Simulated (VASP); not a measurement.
# Ni in VASP: further runs

Ni is run at these levels: PBE; tasks: single point.

Everything below comes from runs of VASP 6.6.1. Logs are shortened: lines on timing, memory, paths and dates and some standing lists are left out, and cuts for length are marked.

## (1) The cell of the first run

The cell holds a slab with vacuum, 4 atoms: a = 2.489 Å, b = 2.489 Å, c = 19.097 Å, α = 90.00°, β = 90.00°, γ = 120.00°.

## (2) Single point, PBE, collinear spin, ferromagnetic start

Input file INCAR:

```
SYSTEM = Ni
PREC = Accurate ; ENCUT = 520
EDIFF = 1E-6 ; ISMEAR = -1
SIGMA = 0.1 ; LREAL = .False.
LASPH = .True. ; NELM = 200
ALGO = Normal ; ISIF = 2
LWAVE = .False. ; LCHARG = .True.
ISPIN = 2 ; MAGMOM = 0.88 0.88 0.88 0.88
LORBIT = 11 ; LMAXMIX = 4
GGA = PE ; LELF = .True.
LVHAR = .True. ; NBANDS = 32
GGA_COMPAT = .False. ; NELMDL = -8
```

Input file KPOINTS:

```
regular mesh
0
Gamma
  8 8 1
  0 0 0
```

Input file POSCAR:

```
Ni
1.0
    2.4890160000      0.0000000000      0.0000000000
   -1.2445080000      2.1555510000      0.0000000000
    0.0000000000      0.0000000000     19.0968190000
Ni
4
Direct
    0.0000000000      0.0000000000      0.3414020000
    0.3333330000      0.6666670000      0.4479500000
    0.6666670000      0.3333330000      0.5532630000
    0.0000000000      0.0000000000      0.6590170000
```

Potentials or basis: VASP PAW PBE potentials, release 64 (Ni).

Run with:

```
$ cat potpaw_PBE.64/Ni/POTCAR > POTCAR
$ mpirun -np 1 vasp_std > vasp.out
```

OUTCAR:

```text
SYSTEM = Ni
   PREC = Accurate
   ENCUT = 520
   EDIFF = 1E-6
   ISMEAR = -1
   LREAL = .False.
   LASPH = .True.
   NELM = 200
   ISIF = 2
   ISPIN = 2
   LORBIT = 11
   GGA = PE
   NELMDL = -8

 ion  position               nearest neighbor table
   1  0.000  0.000  0.341-   2 2.49   2 2.49   2 2.49
   2  0.333  0.667  0.448-   3 2.47   3 2.47   3 2.47   1 2.49   1 2.49   1 2.49
   3  0.667  0.333  0.553-   2 2.47   2 2.47   2 2.47   4 2.48   4 2.48   4 2.48
   4  0.000  0.000  0.659-   3 2.48   3 2.48   3 2.48

  LATTYP: Found a hexagonal cell.
 ALAT       =     2.4890160000
 C/A-ratio  =     7.6724372202

  Lattice vectors:

 A1 = (   2.4890160000,   0.0000000000,   0.0000000000)
 A2 = (  -1.2445080000,   2.1555510000,   0.0000000000)
 A3 = (   0.0000000000,   0.0000000000,  19.0968190000)

Analysis of symmetry for initial positions (statically):
=====================================================================
 Subroutine PRICEL returns:
 Original cell was already a primitive cell.

 Routine SETGRP: Setting up the symmetry group for a
 hexagonal supercell.

 Subroutine GETGRP returns: Found  6 space group operations
 (whereof  6 operations were pure point group operations)
 out of a pool of 24 trial point group operations.

The static configuration has the point symmetry C_3v.

Analysis of symmetry for dynamics (positions and initial velocities):
=====================================================================
 Subroutine PRICEL returns:
 Original cell was already a primitive cell.

 Routine SETGRP: Setting up the symmetry group for a
 hexagonal supercell.

 Subroutine GETGRP returns: Found  6 space group operations
 (whereof  6 operations were pure point group operations)
 out of a pool of 24 trial point group operations.

The dynamic configuration has the point symmetry C_3v.

Analysis of structural, dynamic, and magnetic symmetry:
=====================================================================
 Subroutine PRICEL returns:
 Original cell was already a primitive cell.

 Routine SETGRP: Setting up the symmetry group for a
 hexagonal supercell.

 Subroutine GETGRP returns: Found  6 space group operations
 (whereof  6 operations were pure point group operations)
 out of a pool of 24 trial point group operations.

The overall configuration has the point symmetry C_3v.

 Subroutine INISYM returns: Found  6 space group operations
 (whereof  6 operations are pure point group operations),
 and found     1 'primitive' translations

----------------------------------------------------------------------------------------

                                     Primitive cell

  volume of cell :     102.4583

  direct lattice vectors                    reciprocal lattice vectors
     2.489016000  0.000000000  0.000000000     0.401765196  0.231959253  0.000000000
    -1.244508000  2.155551000  0.000000000     0.000000000  0.463918506  0.000000000
     0.000000000  0.000000000 19.096819000     0.000000000  0.000000000  0.052364742

  length of vectors
     2.489016000  2.489015925 19.096819000     0.463918492  0.463918506  0.052364742

  position of ions in fractional coordinates (direct lattice)
     0.000000000  0.000000000  0.341402000
     0.333333000  0.666667000  0.447950000
     0.666667000  0.333333000  0.553263000
     0.000000000  0.000000000  0.659017000

  ion indices of the primitive-cell ions
   primitive index   ion index
                 1           1
                 2           2
                 3           3
                 4           4

----------------------------------------------------------------------------------------

 KPOINTS: regular mesh

Automatic generation of k-mesh.
 Grid dimensions read from file:
 generate k-points for:    8    8    1

 Generating k-lattice:

  Cartesian coordinates                     Fractional coordinates (reciprocal lattice)
     0.050220649  0.028994907  0.000000000     0.125000000  0.000000000  0.000000000
     0.000000000  0.057989813  0.000000000     0.000000000  0.125000000  0.000000000
     0.000000000  0.000000000  0.052364742     0.000000000  0.000000000  1.000000000

  Length of vectors
     0.057989812  0.057989813  0.052364742

  Shift w.r.t. Gamma in fractional coordinates (k-lattice)
     0.000000000  0.000000000  0.000000000

 Subroutine IBZKPT returns following result:
 ===========================================

 Found     10 irreducible k-points:

 Following reciprocal coordinates:
            Coordinates               Weight
  0.000000  0.000000  0.000000      1.000000
  0.125000  0.000000  0.000000      6.000000
  0.250000  0.000000  0.000000      6.000000
  0.375000  0.000000  0.000000      6.000000
  0.500000  0.000000  0.000000      3.000000
  0.125000  0.125000  0.000000      6.000000
  0.250000  0.125000  0.000000     12.000000
  0.375000  0.125000  0.000000     12.000000
  0.250000  0.250000  0.000000      6.000000
  0.375000  0.250000  0.000000      6.000000
   k-points           NKPTS =     10   k-points in BZ     NKDIM =     10   number of bands    NBANDS=     32
   number of dos      NEDOS =    301   number of ions     NIONS =      4
   total plane-waves  NPLWV =  57600
   dimension x,y,z NGX =    20 NGY =   20 NGZ =  144
   dimension x,y,z NGXF=    40 NGYF=   40 NGZF=  288
   ions per type =               4
   NGX,Y,Z   is equivalent  to a cutoff of  13.36, 13.36, 12.54 a.u.
   NGXF,Y,Z  is equivalent  to a cutoff of  26.72, 26.72, 25.07 a.u.
 SYSTEM =  Ni
   PREC   = accura    normal or accurate (medium, high low for compatibility)
   ISTART =      0    job   : 0-new  1-cont  2-samecut
   ICHARG =      2    charge: 1-file 2-atom 10-const
   ISPIN  =      2    spin polarized calculation?
   LNONCOLLINEAR =      F non collinear calculations
   LSORBIT =      F    spin-orbit coupling
   LASPH  =      T    aspherical Exc in radial PAW
   ENCUT  =  520.0 eV  38.22 Ry    6.18 a.u.   4.63  4.63 35.51*2*pi/ulx,y,z
   NELM   =    200;   NELMIN=  2; NELMDL= -8     # of ELM steps
   EDIFF  = 0.1E-05   stopping-criterion for ELM
   LREAL  =      F    real-space projection
   EDIFFG = 0.1E-04   stopping-criterion for IOM
   NSW    =      0    number of steps for IOM
   IBRION =     -1    ionic relax: 0-MD 1-quasi-New 2-CG
   NFREE  =      0    steps in history (QN), initial steepest desc. (CG)
   ISIF   =      2    stress and relaxation
   ISYM   =      2    0-nonsym 1-usesym 2-fastsym
   POTIM  = 0.5000    time-step for ionic-motion
   TEBEG  =    0.0;   TEEND  =   0.0 temperature during run
   PSTRESS=    0.0 pullay stress
   NELECT =      40.0000    total number of electrons
   NUPDOWN=      -1.0000    fix difference up-down
   EMIN   =  10.00;   EMAX   =-10.00  energy-range for DOS
   EFERMI =   0.00;   METHOD = LEGACY
   ISMEAR =    -1;   SIGMA  =   0.10  broadening in eV -4-tet -1-fermi 0-gaus
   EFERMI_NEDOS =   21; number of points for ismear=-14 and -15
   IALGO  =     38    algorithm
   IMIX   =      4    mixing-type and parameters
     AMIX     =   0.40;   BMIX     =  1.00
     AMIX_MAG =   1.60;   BMIX_MAG =  1.00
  volume/ion in A,a.u.               =      25.61       172.86
  Fermi-wavevector in a.u.,A,eV,Ry     =   1.196499  2.261056 19.478248  1.431611
  Thomas-Fermi vector in A             =   2.332438
   LORBIT       =     11    0 simple, 1 ext, 2 COOP (PROOUT), +10 PAW based schemes
   GGA     = PE    functional components
   LHFCALC =     F    Hartree Fock is set to
   AEXX    =    0.0000 exact exchange contribution
   IVDW    =     0    specifies the selected vdW correction
   LEPSILON=     F    determine dielectric tensor
   LRPA    =     F    only Hartree local field effects (RPA)
 spin polarized calculation
  energy-cutoff  :      520.00
  volume of cell :      102.46
 maximum number of plane-waves:      2788
 NGX is ok and might be reduce to    20

 number of electron      40.0000006 magnetization       2.8753742

 Free energy of the ion-electron system (eV)
  ---------------------------------------------------
  ext. energy  EPLUGINS =         0.00000000
  ---------------------------------------------------
  free energy    TOTEN  =       -20.72990892 eV

  energy without entropy =      -20.50692690  energy(sigma->0) =      -20.61841791

 E-fermi :   1.1489     XC(G=0):  -6.6093

 val. band max:        1.1269428191   @ k =   0.2500   0.1250   0.0000
 cond. band min:       1.1707032507   @ k =   0.5000   0.0000   0.0000
 fundamental gap:      0.0437604315
 Fermi energy:         1.1489297121

 spin component 1

 k-point     1 :       0.0000    0.0000    0.0000
  band No.  band energies     occupation
      1      -7.4097      1.00000
      2      -6.0306      1.00000
      3      -4.4067      1.00000
      4      -3.7332      1.00000
      5      -1.4041      1.00000
      6      -1.3783      1.00000
[... 339 lines left out ...]
     31      12.3152      0.00000
     32      13.1440      0.00000
 Fermi energy:         1.1489297121

 spin component 2

 k-point     1 :       0.0000    0.0000    0.0000
  band No.  band energies     occupation
      1      -7.4349      1.00000
      2      -6.0387      1.00000
      3      -4.3043      1.00000
      4      -3.3421      1.00000
      5      -0.6945      1.00000
      6      -0.6286      1.00000
[... 339 lines left out ...]
     31      12.4733      0.00000
     32      13.2590      0.00000

------------------------ aborting loop because EDIFF is reached ----------------------------------------

  FORCE on cell =-STRESS in cart. coord.  units (eV):
  Direction    XX          YY          ZZ          XY          YZ          ZX
  --------------------------------------------------------------------------------------
  -------------------------------------------------------------------------------------
  Total       -1.3712398     -1.3712397     -0.2505170      0.0000000     -0.0000000      0.0000000
  in kB      -21.4425773    -21.4425756     -3.9174261      0.0000000     -0.0000000      0.0000000
  external PRESSURE =     -15.6008597 kB  Pullay stress =       0.0000000 kB

 VOLUME and BASIS-vectors are now :
 -----------------------------------------------------------------------------
  energy-cutoff  :      520.00
  volume of cell :      102.46
      direct lattice vectors                 reciprocal lattice vectors
     2.489016000  0.000000000  0.000000000     0.401765196  0.231959253  0.000000000
    -1.244508000  2.155551000  0.000000000     0.000000000  0.463918506  0.000000000
     0.000000000  0.000000000 19.096819000     0.000000000  0.000000000  0.052364742

 POSITION                                       TOTAL-FORCE (eV/Angst)
 -----------------------------------------------------------------------------------
      0.00000      0.00000      6.51969        -0.000000      0.000000      0.144671
     -0.00000      1.43703      8.55442        -0.000000      0.000000     -0.234903
      1.24451      0.71852     10.56556         0.000000     -0.000000      0.156589
      0.00000      0.00000     12.58513         0.000000     -0.000000     -0.066357
 -----------------------------------------------------------------------------------
    total drift:                                0.000000      0.000000      0.000863

  FREE ENERGIE OF THE ION-ELECTRON SYSTEM (eV)
  ---------------------------------------------------
  free  energy   TOTEN  =       -20.7299089198 eV

  energy  without entropy=      -20.5069269006  energy(sigma->0) =      -20.61841791

 total charge

# of ion       s       p       d       tot
------------------------------------------
    1        0.492   0.381   8.296   9.169
    2        0.496   0.497   8.313   9.306
    3        0.497   0.500   8.314   9.312
    4        0.493   0.384   8.298   9.175
--------------------------------------------------
tot          1.977   1.762  33.222  36.962

 magnetization (x)

# of ion       s       p       d       tot
------------------------------------------
    1       -0.002  -0.021   0.769   0.746
    2       -0.005  -0.025   0.751   0.720
    3       -0.006  -0.025   0.750   0.719
    4       -0.002  -0.021   0.768   0.745
--------------------------------------------------
tot         -0.015  -0.093   3.037   2.929
```

It took 6.4 min on 1 thread of Intel Xeon 8259CL, shared host; peak memory 0.28 GiB.

What came out:

| Quantity | Value |
| --- | --- |
| Free energy | -20.7299 eV |
| Largest force | 0.235 eV/Å |
| Net moment | 2.88 μB per cell |
| Site moments | Ni +0.75, +0.72, +0.74 (each value once) μB |
| Valence electrons inside the program's atomic spheres | Ni 9.17, 9.31, 9.18 (each value once) |

Forces in eV/Å, atoms in the order of the input:
```
Ni   0.000  0.000  0.145
Ni   0.000  0.000 -0.235
Ni   0.000  0.000  0.157
Ni   0.000  0.000 -0.066
```

Levels at points of the mesh, in eV from the Fermi level:
Spin up:
```csv
k point,band 20,band 21,band 22,band 23,band 24,band 25
"(0.00, 0.00, 0.00)",-0.82,-0.82,-0.66,-0.66,-0.65,0.29
"(0.50, 0.00, 0.00)",-0.47,0.62,1.84,2.48,2.59,6.04
```
Spin down:
| k point | band 16 | band 17 | band 18 | band 19 | band 20 | band 21 |
| --- | --- | --- | --- | --- | --- | --- |
| (0.00, 0.00, 0.00) | -0.63 | -0.63 | -0.44 | -0.44 | -0.43 | -0.07 |
| (0.50, 0.00, 0.00) | 0.04 | 0.18 | 0.30 | 0.44 | 0.46 | 0.84 |

Caveat: the k points lie up to 0.36 Å⁻¹ apart; there is no dipole correction, which matters where the two faces differ.

## (3) Single point, PBE, collinear spin, ferromagnetic start

Input file INCAR:

```
ALGO = Normal
EDIFF = 1E-6
ENCUT = 520
GGA = PE
GGA_COMPAT = F
ISIF = 2
ISMEAR = -1
ISPIN = 2
LASPH = T
LCHARG = T
LELF = T
LMAXMIX = 4
LORBIT = 11
LREAL = F
LVHAR = T
LWAVE = F
MAGMOM = 0.88 0.88 0.88 0.88
NBANDS = 32
NELM = 200
NELMDL = -8
PREC = Accurate
SIGMA = 0.1
```

Input file KPOINTS:

```
k-points
0
Gamma
  8 8 1
```

POSCAR is that of step 2.

Potentials or basis: VASP PAW PBE potentials, release 64 (Ni).

Run with:

```
$ cat potpaw_PBE.64/Ni/POTCAR > POTCAR
$ mpirun -np 1 vasp_std > vasp.out
```

Run time: 5.5 min. Hardware: 1 thread of Intel Xeon 8259CL, shared host; peak memory 0.28 GiB.

It converged, with:

* Free energy: -20.7299 eV
* Largest force: 0.235 eV/Å
* Net moment: 2.88 μB per cell
* Site moments: Ni +0.75, +0.72, +0.74 (each value once) μB
* Valence electrons inside the program's atomic spheres: Ni 9.17, 9.31, 9.18 (each value once)

Forces in eV/Å, atoms in the order of the input:
```
Ni   0.000  0.000  0.145
Ni   0.000  0.000 -0.235
Ni   0.000  0.000  0.157
Ni   0.000  0.000 -0.066
```

Levels at points of the mesh, in eV from the Fermi level:
Spin up:
| k point | band 19 | band 20 | band 21 | band 22 | band 23 | band 24 | band 25 | band 26 |
| --- | --- | --- | --- | --- | --- | --- | --- | --- |
| (0.00, 0.00, 0.00) | -1.18 | -0.82 | -0.82 | -0.66 | -0.66 | -0.65 | 0.29 | 4.74 |
| (0.50, 0.00, 0.00) | -0.48 | -0.47 | 0.62 | 1.84 | 2.48 | 2.59 | 6.04 | 6.66 |
Spin down:
| k point | band 14 | band 15 | band 16 | band 17 | band 18 | band 19 | band 20 | band 21 | band 22 | band 23 |
| --- | --- | --- | --- | --- | --- | --- | --- | --- | --- | --- |
| (0.00, 0.00, 0.00) | -1.29 | -1.29 | -0.63 | -0.63 | -0.44 | -0.44 | -0.43 | -0.07 | -0.07 | 0.16 |
| (0.50, 0.00, 0.00) | -0.23 | 0.02 | 0.04 | 0.18 | 0.30 | 0.44 | 0.46 | 0.84 | 2.12 | 2.73 |

Caveat: the k points lie up to 0.36 Å⁻¹ apart; there is no dipole correction, which matters where the two faces differ.
